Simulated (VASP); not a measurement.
Here is a VASP 6.6.1 calculation.

POSCAR

```
MgBrF
1.0
    3.4836060161      0.0000000000      0.0000000000
   -1.7418030080      3.0168913067      0.0000000000
    0.0000000000      0.0000000000     28.9875577360
Mg F Br
1 1 1
Direct
    0.0000000000      0.0000000000      0.3196952292
    0.3333333333      0.6666666667      0.3479927643
    0.6666666667      0.3333333333      0.2637461151
```

The input INCAR.step1:

```
PREC = Accurate ; ENCUT = 520
ISMEAR = 0 ; SIGMA = 0.01
LREAL = False ; LASPH = True
NELM = 80 ; LDIPOL = True
IDIPOL = 3 ; DIPOL = 0.5 0.5 0.310
NBANDS = 15 ; GGA = PE
ALGO = Normal ; EDIFF = 1E-4
LWAVE = True ; LCHARG = False
```

The input INCAR.step2:

```
PREC = Accurate ; ENCUT = 520
EDIFF = 1E-6 ; ISMEAR = 0
SIGMA = 0.01 ; LREAL = False
LASPH = True ; NELM = 80
ALGO = Normal ; ISIF = 2
LWAVE = False ; LCHARG = False
LDIPOL = True ; IDIPOL = 3
DIPOL = 0.5 0.5 0.310 ; METAGGA = R2SCAN
LMIXTAU = True ; NBANDS = 15
ISTART = 1
```

KPOINTS

```
Automatic mesh
0
Gamma
  12 12 1
```

Potentials or basis: VASP PAW PBE potentials, release 64 (Mg, F, Br).

Command:

```sh
$ cat potpaw_PBE.64/Mg/POTCAR potpaw_PBE.64/F/POTCAR potpaw_PBE.64/Br/POTCAR > POTCAR
$ cp INCAR.step1 INCAR
$ mpirun -np 1 vasp_std > vasp.out
$ cp INCAR.step2 INCAR
$ mpirun -np 1 vasp_std > vasp.out
```

(1) What does it give for the band gap on the k mesh?

(2) Predict the largest force.

Answers

(1) 3.51 eV.

(2) 0.046 eV/Å.

Caveat: the PAW data sets were made with another functional, which shifts forces and pressure a little.

The r2SCAN single point behind this (3 atoms in its input) took 9.2 min of wall time on one MPI rank of Intel Xeon Platinum 8259CL (Skylake/Cascade Lake). The host was shared with other jobs.
